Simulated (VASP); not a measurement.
A run of VASP 6.6.1 is set up as follows.

Contents of INCAR:

```
PREC = Accurate ; ENCUT = 500
EDIFF = 1E-6 ; ISMEAR = -1
SIGMA = 0.05 ; LREAL = False
LASPH = True ; NELM = 120
ALGO = Normal ; ISIF = 2
LWAVE = False ; LCHARG = True
GGA = PS ; LELF = True
LVHAR = True ; NBANDS = 22
GGA_COMPAT = False
```

The input KPOINTS:

```
Automatic mesh
0
Gamma
  5 5 2
```

POSCAR

```
I
1.0
    3.7582430735     -2.1733943199      0.0000000000
    3.7582430735      2.1733943199      0.0000000000
    0.0000000000      0.0000000000      9.7284995521
I
4
Direct
    0.8307187397      0.1692812603      0.1228187157
    0.6692812603      0.3307187397      0.6228187157
    0.1692812603      0.8307187397      0.8771812843
    0.3307187397      0.6692812603      0.3771812843
```

Potentials or basis: VASP PAW PBE potentials, release 64 (I).

Command:

```sh
$ cat potpaw_PBE.64/I/POTCAR > POTCAR
$ mpirun -np 1 vasp_std > vasp.out
```

(1) Predict the largest force.

(2) Predict the band gap on the k mesh.

Results:

(1) 0.004 eV/Å.

(2) 0.85 eV (least direct gap 0.99 eV).

Caveat: the PAW data sets were made with another functional, which shifts forces and pressure a little; spin-orbit coupling is left out, which moves the levels of the heavy elements.

Time and hardware: the PBEsol single point behind this (4 atoms in its input) took 62 s of wall time on one MPI rank of Intel Xeon 8481C. The host was shared with other jobs.
